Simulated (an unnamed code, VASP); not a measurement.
**Two plane-wave programs on TlCl**

```xyz
2
Lattice="3.8383 0.0000 0.0000 0.0000 3.8383 0.0000 0.0000 0.0000 3.8383" Properties=species:S:1:pos:R:3 pbc="T T T"
Tl    0.0000    0.0000    0.0000
Cl    1.9192    1.9192    1.9192
```

Alike in both runs: functional r2SCAN; k mesh 6 × 6 × 6; occupations gaussian, width 0.02 eV; no spin polarisation.

The unnamed code relaxed the structure, and its values are those at the end. VASP's run is a single point on that final structure, the one shown.

|  | VASP | unnamed code |
| --- | --- | --- |
| version | VASP 6.6.1 | unnamed code |
| potentials or method | VASP PAW PBE potentials, release 64 (Tl_d, Cl), cutoff 550 eV | scalar-relativistic, plane waves, PAW |
| valence electrons in the cell | 20 | 20 |

```csv
,VASP,unnamed code,unnamed code less VASP
gap on the k mesh at the Fermi level (eV),2.51,2.51,-0.008
least direct gap on the mesh (eV),2.51,2.51,-0.008
pressure (GPa),0.0,0.0,+0.06
```

VASP's potentials were made for PBE, not for r2SCAN. With one functional, cell and mesh, what is left measures potentials, basis and numerics.

Neither program's run includes spin-orbit coupling.

Cost of the runs:

|  | unnamed code | VASP |
| --- | --- | --- |
| wall time | 6 s | not given |
| run on | 1 thread | 1 core |
| processor | virtual AMD Turin (Zen 5) | Intel Xeon 8259CL |
| launch command | `dft run input.yaml --threads 1 --pin off --max-ram 2560MiB --backend cpu --events-out ev --progress --plain --runs-dir out` | `mpirun -np 1 vasp_std > vasp.out` |

Each time is that of a single run on a host shared with other jobs, which can slow it. The unnamed code's time covers its whole relaxation, of 4 steps. The unnamed code was a development build. These times show the scale of the cost.
